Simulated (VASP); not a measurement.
# PbO2 (Fm-3m) in VASP: single point with r2SCAN

Aim: the single point of PbO2 with r2SCAN.

Program: VASP 6.6.1. These are calculated values, not measurements. Logs are shortened: lines on timing, memory, paths and dates and some standing lists are left out, and cuts for length are marked.

## 1. The cell of the first run

It takes space group Fm-3m (No. 225, cubic). Conventional cell: a = 5.317 Å, b = 5.317 Å, c = 5.317 Å, α = 90.00°, β = 90.00°, γ = 90.00°. Pb (site symmetry m-3m) has 8 O at 2.30 Å within 3.0 Å. O (site symmetry -43m) has 4 Pb at 2.30 Å and 6 O at 2.66 Å within 3.0 Å.

## 2. Single point, r2SCAN

The input, POSCAR:

```
PbO2
1.0
    0.0000000000      2.6586795061      2.6586795061
    2.6586795061      0.0000000000      2.6586795061
    2.6586795061      2.6586795061      0.0000000000
Pb O
1 2
Direct
    0.0000000000      0.0000000000      0.0000000000
    0.2500000000      0.2500000000      0.2500000000
    0.7500000000      0.7500000000      0.7500000000
```

The input, INCAR.step1:

```
PREC = Accurate
ENCUT = 520
ISMEAR = 1
SIGMA = 0.02
LREAL = F
LASPH = T
NELM = 100
NBANDS = 20
GGA = PE
ALGO = Normal
EDIFF = 1E-4
LWAVE = T
LCHARG = F
```

The input, INCAR.step2:

```
PREC = Accurate
ENCUT = 520
EDIFF = 1E-6
ISMEAR = 1
SIGMA = 0.02
LREAL = F
LASPH = T
NELM = 100
ALGO = Normal
ISIF = 2
LWAVE = F
LCHARG = F
METAGGA = R2SCAN
LMIXTAU = T
NBANDS = 20
ISTART = 1
```

The input, KPOINTS:

```
regular mesh
0
Gamma
  14 14 14
```

Potentials or basis: VASP PAW PBE potentials, release 64 (Pb_d, O).

Started as:

```sh
$ cat potpaw_PBE.64/Pb_d/POTCAR potpaw_PBE.64/O/POTCAR > POTCAR
$ cp INCAR.step1 INCAR
$ mpirun -np 1 vasp_std > vasp.out
$ cp INCAR.step2 INCAR
$ mpirun -np 1 vasp_std > vasp.out
```

OUTCAR:

```text
PREC = Accurate
   ENCUT = 520
   EDIFF = 1E-6
   ISMEAR = 1
   LREAL = F
   LASPH = T
   NELM = 100
   ISIF = 2
   METAGGA = R2SCAN
   ISTART = 1

 ion  position               nearest neighbor table
   1  0.000  0.000  0.000-   3 2.30   3 2.30   3 2.30   2 2.30   3 2.30   2 2.30   2 2.30   2 2.30

   2  0.250  0.250  0.250-   1 2.30   1 2.30   1 2.30   1 2.30
   3  0.750  0.750  0.750-   1 2.30   1 2.30   1 2.30   1 2.30

  LATTYP: Found a face centered cubic cell.
 ALAT       =     5.3173590122

  Lattice vectors:

 A1 = (   0.0000000000,   2.6586795061,   2.6586795061)
 A2 = (   2.6586795061,   0.0000000000,   2.6586795061)
 A3 = (   2.6586795061,   2.6586795061,   0.0000000000)

Analysis of symmetry for initial positions (statically):
=====================================================================
 Subroutine PRICEL returns:
 Original cell was already a primitive cell.

 Routine SETGRP: Setting up the symmetry group for a
 face centered cubic supercell.

 Subroutine GETGRP returns: Found 48 space group operations
 (whereof 48 operations were pure point group operations)
 out of a pool of 48 trial point group operations.

The static configuration has the point symmetry O_h .

Analysis of symmetry for dynamics (positions and initial velocities):
=====================================================================
 Subroutine PRICEL returns:
 Original cell was already a primitive cell.

 Routine SETGRP: Setting up the symmetry group for a
 face centered cubic supercell.

 Subroutine GETGRP returns: Found 48 space group operations
 (whereof 48 operations were pure point group operations)
 out of a pool of 48 trial point group operations.

The dynamic configuration has the point symmetry O_h .

 Subroutine INISYM returns: Found 48 space group operations
 (whereof 48 operations are pure point group operations),
 and found     1 'primitive' translations

----------------------------------------------------------------------------------------

                                     Primitive cell

  volume of cell :      37.5862

  direct lattice vectors                    reciprocal lattice vectors
     0.000000000  2.658679506  2.658679506    -0.188063284  0.188063284  0.188063284
     2.658679506  0.000000000  2.658679506     0.188063284 -0.188063284  0.188063284
     2.658679506  2.658679506  0.000000000     0.188063284  0.188063284 -0.188063284

  length of vectors
     3.759940616  3.759940616  3.759940616     0.325735164  0.325735164  0.325735164

  position of ions in fractional coordinates (direct lattice)
     0.000000000  0.000000000  0.000000000
     0.250000000  0.250000000  0.250000000
     0.750000000  0.750000000  0.750000000

  ion indices of the primitive-cell ions
   primitive index   ion index
                 1           1
                 2           2
                 3           3

----------------------------------------------------------------------------------------

 KPOINTS: regular mesh

Automatic generation of k-mesh.
 Grid dimensions read from file:
 generate k-points for:   14   14   14

 Generating k-lattice:

  Cartesian coordinates                     Fractional coordinates (reciprocal lattice)
    -0.013433092  0.013433092  0.013433092     0.071428571  0.000000000  0.000000000
     0.013433092 -0.013433092  0.013433092     0.000000000  0.071428571  0.000000000
     0.013433092  0.013433092 -0.013433092     0.000000000  0.000000000  0.071428571

  Length of vectors
     0.023266797  0.023266797  0.023266797

  Shift w.r.t. Gamma in fractional coordinates (k-lattice)
     0.000000000  0.000000000  0.000000000

 Subroutine IBZKPT returns following result:
 ===========================================

 Found    104 irreducible k-points:

 Following reciprocal coordinates:
            Coordinates               Weight
  0.000000  0.000000  0.000000      1.000000
  0.071429  0.000000  0.000000      8.000000
  0.142857  0.000000  0.000000      8.000000
  0.214286  0.000000  0.000000      8.000000
  0.285714  0.000000  0.000000      8.000000
  0.357143  0.000000  0.000000      8.000000
[... 16 lines left out ...]
  0.214286  0.142857  0.000000     24.000000
  0.285714  0.142857  0.000000     24.000000
 [... further k-points ...]
   k-points           NKPTS =    104   k-points in BZ     NKDIM =    104   number of bands    NBANDS=     20
   number of dos      NEDOS =    301   number of ions     NIONS =      3
   total plane-waves  NPLWV =  21952
   dimension x,y,z NGX =    28 NGY =   28 NGZ =   28
   dimension x,y,z NGXF=    56 NGYF=   56 NGZF=   56
   ions per type =               1   2
   NGX,Y,Z   is equivalent  to a cutoff of  12.38, 12.38, 12.38 a.u.
   NGXF,Y,Z  is equivalent  to a cutoff of  24.76, 24.76, 24.76 a.u.
 SYSTEM =  unknown system
   PREC   = accura    normal or accurate (medium, high low for compatibility)
   ISTART =      1    job   : 0-new  1-cont  2-samecut
   ICHARG =      0    charge: 1-file 2-atom 10-const
   ISPIN  =      1    spin polarized calculation?
   LNONCOLLINEAR =      F non collinear calculations
   LSORBIT =      F    spin-orbit coupling
   LASPH  =      T    aspherical Exc in radial PAW
   ENCUT  =  520.0 eV  38.22 Ry    6.18 a.u.   6.99  6.99  6.99*2*pi/ulx,y,z
   NELM   =    100;   NELMIN=  2; NELMDL=  0     # of ELM steps
   EDIFF  = 0.1E-05   stopping-criterion for ELM
   LREAL  =      F    real-space projection
   EDIFFG = 0.1E-04   stopping-criterion for IOM
   NSW    =      0    number of steps for IOM
   IBRION =     -1    ionic relax: 0-MD 1-quasi-New 2-CG
   NFREE  =      0    steps in history (QN), initial steepest desc. (CG)
   ISIF   =      2    stress and relaxation
   ISYM   =      2    0-nonsym 1-usesym 2-fastsym
   POTIM  = 0.5000    time-step for ionic-motion
   TEBEG  =    0.0;   TEEND  =   0.0 temperature during run
   PSTRESS=    0.0 pullay stress
   NELECT =      26.0000    total number of electrons
   NUPDOWN=      -1.0000    fix difference up-down
   EMIN   =  10.00;   EMAX   =-10.00  energy-range for DOS
   EFERMI =   0.00;   METHOD = LEGACY
   ISMEAR =     1;   SIGMA  =   0.02  broadening in eV -4-tet -1-fermi 0-gaus
   EFERMI_NEDOS =   21; number of points for ismear=-14 and -15
   IALGO  =     38    algorithm
   IMIX   =      4    mixing-type and parameters
     AMIX     =   0.40;   BMIX     =  1.00
     AMIX_MAG =   1.60;   BMIX_MAG =  1.00
  volume/ion in A,a.u.               =      12.53        84.55
  Fermi-wavevector in a.u.,A,eV,Ry     =   1.447849  2.736038 28.521443  2.096267
  Thomas-Fermi vector in A             =   2.565757
   LORBIT       =      0    0 simple, 1 ext, 2 COOP (PROOUT), +10 PAW based schemes
   METAGGA = R2SCAN    functional components
   LHFCALC =     F    Hartree Fock is set to
   AEXX    =    0.0000 exact exchange contribution
   IVDW    =     0    specifies the selected vdW correction
   LEPSILON=     F    determine dielectric tensor
   LRPA    =     F    only Hartree local field effects (RPA)
 non-spin polarized calculation
 Methfessel and Paxton  Order N= 1 SIGMA  =   0.02
  energy-cutoff  :      520.00
  volume of cell :       37.59
 maximum number of plane-waves:      1026
   NGX = 13   NGY = 13   NGZ = 13

 number of electron      26.0000018 magnetization

 Free energy of the ion-electron system (eV)
  ---------------------------------------------------
  ext. energy  EPLUGINS =         0.00000000
  ---------------------------------------------------
  free energy    TOTEN  =       -70.77905543 eV

  energy without entropy =      -70.77906539  energy(sigma->0) =      -70.77905875

 E-fermi :   5.8990     XC(G=0): -12.1882

 val. band max:        5.8944948562   @ k =  -0.3571   0.5000   0.1429
 cond. band min:       5.9371783442   @ k =  -0.2857   0.5000   0.2143
 fundamental gap:      0.0426834880
 Fermi energy:         5.8989696543

 k-point     1 :       0.0000    0.0000    0.0000
  band No.  band energies     occupation
      1     -13.9381      2.00000
      2     -10.8944      2.00000
      3     -10.3291      2.00000
      4     -10.3291      2.00000
      5     -10.3291      2.00000
      6     -10.0215      2.00000
[... 12 lines left out ...]
     19      22.6912      0.00000
     20      22.6912      0.00000

 k-point     2 :       0.0714    0.0000    0.0000
  band No.  band energies     occupation
      1     -13.8936      2.00000
      2     -11.1486      2.00000
      3     -10.3215      2.00000
      4     -10.3215      2.00000
      5     -10.0668      2.00000
      6     -10.0222      2.00000
[... 12 lines left out ...]
     19      22.6456      0.00000
     20      22.6456      0.00000

 k-point     3 :       0.1429    0.0000    0.0000
  band No.  band energies     occupation
      1     -13.7672      2.00000
      2     -11.5283      2.00000
      3     -10.3013      2.00000
      4     -10.3013      2.00000
      5     -10.0231      2.00000
      6     -10.0231      2.00000
[... 12 lines left out ...]
     19      22.5359      0.00000
     20      22.5359      0.00000

 k-point     4 :       0.2143    0.0000    0.0000
  band No.  band energies     occupation
      1     -13.5825      2.00000
      2     -11.8593      2.00000
      3     -10.2758      2.00000
      4     -10.2758      2.00000
      5     -10.0200      2.00000
      6     -10.0200      2.00000
[... 12 lines left out ...]
     19      22.4109      0.00000
     20      22.4109      0.00000

 k-point     5 :       0.2857    0.0000    0.0000
  band No.  band energies     occupation
      1     -13.3860      2.00000
      2     -12.0910      2.00000
      3     -10.2542      2.00000
      4     -10.2542      2.00000
      5     -10.0092      2.00000
      6     -10.0092      2.00000
[... 12 lines left out ...]
     19      22.2969      0.00000
     20      22.2969      0.00000

 k-point     6 :       0.3571    0.0000    0.0000
  band No.  band energies     occupation
      1     -13.2437      2.00000
      2     -12.1884      2.00000
      3     -10.2418      2.00000
      4     -10.2418      2.00000
      5      -9.9917      2.00000
      6      -9.9917      2.00000
[... 12 lines left out ...]
     19      22.1933      0.00000
     20      22.1933      0.00000

 k-point     7 :       0.4286    0.0000    0.0000
  band No.  band energies     occupation
      1     -13.1881      2.00000
      2     -12.1747      2.00000
      3     -10.2370      2.00000
      4     -10.2370      2.00000
      5      -9.9754      2.00000
      6      -9.9754      2.00000
[... 12 lines left out ...]
     19      22.1023      0.00000
     20      22.1023      0.00000
[... 277 lines left out ...]
 k-point    20 :      -0.1429    0.0714    0.0000
  band No.  band energies     occupation
      1     -13.6740      2.00000
      2     -11.7218      2.00000
      3     -10.2902      2.00000
      4     -10.2694      2.00000
      5     -10.0329      2.00000
      6     -10.0132      2.00000
[... 12 lines left out ...]
     19      22.3464      0.00000
     20      22.6038      0.00000

 k-point    21 :      -0.0714    0.0714    0.0000
  band No.  band energies     occupation
      1     -13.8214      2.00000
      2     -11.3954      2.00000
      3     -10.3121      2.00000
      4     -10.3011      2.00000
      5     -10.0281      2.00000
      6     -10.0183      2.00000
[... 12 lines left out ...]
     19      22.5069      0.00000
     20      22.6459      0.00000

 k-point    22 :       0.1429    0.1429    0.0000
  band No.  band energies     occupation
      1     -13.7059      2.00000
      2     -11.6771      2.00000
      3     -10.2760      2.00000
      4     -10.2760      2.00000
      5     -10.0447      2.00000
      6     -10.0077      2.00000
[... 12 lines left out ...]
     19      22.2873      0.00000
     20      22.7748      0.00000

 k-point    23 :       0.2143    0.1429    0.0000
  band No.  band energies     occupation
      1     -13.5611      2.00000
      2     -11.9267      2.00000
      3     -10.2484      2.00000
      4     -10.2439      2.00000
      5     -10.0539      2.00000
      6     -10.0008      2.00000
[... 12 lines left out ...]
     19      22.6150      0.00000
     20      22.7864      0.00000

 k-point    24 :       0.2857    0.1429    0.0000
  band No.  band energies     occupation
      1     -13.3736      2.00000
      2     -12.1655      2.00000
      3     -10.2222      2.00000
      4     -10.1983      2.00000
      5     -10.0523      2.00000
      6      -9.9910      2.00000
[... 12 lines left out ...]
     19      22.7664      0.00000
     20      23.5078      0.00000

 [... further k-points ...]

------------------------ aborting loop because EDIFF is reached ----------------------------------------

  FORCE on cell =-STRESS in cart. coord.  units (eV):
  Direction    XX          YY          ZZ          XY          YZ          ZX
  --------------------------------------------------------------------------------------
  -------------------------------------------------------------------------------------
  Total        0.2719002      0.2719002      0.2719002     -0.0000000      0.0000000      0.0000000
  in kB       11.5902305     11.5902305     11.5902305     -0.0000000      0.0000000      0.0000000
  external PRESSURE =      11.5902305 kB  Pullay stress =       0.0000000 kB

 VOLUME and BASIS-vectors are now :
 -----------------------------------------------------------------------------
  energy-cutoff  :      520.00
  volume of cell :       37.59
      direct lattice vectors                 reciprocal lattice vectors
     0.000000000  2.658679506  2.658679506    -0.188063284  0.188063284  0.188063284
     2.658679506  0.000000000  2.658679506     0.188063284 -0.188063284  0.188063284
     2.658679506  2.658679506  0.000000000     0.188063284  0.188063284 -0.188063284

 POSITION                                       TOTAL-FORCE (eV/Angst)
 -----------------------------------------------------------------------------------
      0.00000      0.00000      0.00000        -0.000000     -0.000000      0.000000
      1.32934      1.32934      1.32934         0.000000      0.000000      0.000000
      3.98802      3.98802      3.98802        -0.000000     -0.000000     -0.000000
 -----------------------------------------------------------------------------------
    total drift:                                0.000000     -0.000000      0.000000

  FREE ENERGIE OF THE ION-ELECTRON SYSTEM (eV)
  ---------------------------------------------------
  free  energy   TOTEN  =       -70.7790554287 eV

  energy  without entropy=      -70.7790653870  energy(sigma->0) =      -70.77905875
```

It took 2.2 min on 1 thread of Intel Xeon 6975P-C (Granite Rapids), shared host; peak memory 0.21 GiB.

Results:

| Property | Result |
| --- | --- |
| Free energy | -70.7791 eV |
| Pressure | 1.2 GPa |
| Band gap on the k mesh | zero (bands 13 and 14 overlap by 1.35 eV) |

Caveat: the PAW data sets were made with another functional, which shifts forces and pressure a little; spin-orbit coupling is left out, which moves the levels of the heavy elements.

The gap in the log of VASP goes by the Fermi energy; the results here count the filled bands.